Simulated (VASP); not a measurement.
A run of VASP 6.6.1 is set up as follows.

File INCAR:

```
SYSTEM = Ba3Au
  ALGO = Fast
  EDIFF = 1E-7
  ENCUT = 520
  GGA = PE
  ISIF = 2
  ISMEAR = 0
  LASPH = .TRUE.
  LCHARG = .TRUE.
  LELF = .TRUE.
  LREAL = .FALSE.
  LVHAR = .TRUE.
  LWAVE = .FALSE.
  NBANDS = 51
  NELM = 80
  PREC = Accurate
  SIGMA = 0.1
```

Contents of KPOINTS:

```
k-points
0
G
  3 3 4
  0 0 0
```

File POSCAR:

```
Ba3Au
1.0
    7.2651886008      0.0000000000      0.0000000000
   -3.6325943004      6.2918378916      0.0000000000
    0.0000000000      0.0000000000      5.8314348149
Ba Au
6 2
Direct
    0.8330000000      0.6660000000      0.2500000000
    0.1670000000      0.8330000000      0.7500000000
    0.3340000000      0.1670000000      0.2500000000
    0.1670000000      0.3340000000      0.7500000000
    0.8330000000      0.1670000000      0.2500000000
    0.6660000000      0.8330000000      0.7500000000
    0.3333333333      0.6666666667      0.2500000000
    0.6666666667      0.3333333333      0.7500000000
```

Potentials or basis: VASP PAW PBE potentials, release 64 (Ba_sv, Au).

The run is started by

```bash
$ cat potpaw_PBE.64/Ba_sv/POTCAR potpaw_PBE.64/Au/POTCAR > POTCAR
$ mpirun -np 1 vasp_std > vasp.out
```

Q: What does it give for the pressure?

A: 5.7 GPa.

Q: What does it give for the largest force?

A: 0.880 eV/Å.

Stress tensor (GPa, compression positive):
```
5.99 0.00 0.00
0.00 5.99 0.00
0.00 0.00 5.26
```

Caveat: the cell stands under pressure.

Time and hardware: the PBE single point behind this (8 atoms in its input) needed 2.3 min (wall time) on one MPI rank of Intel Xeon 6975P-C (Granite Rapids). The host was shared with other jobs.
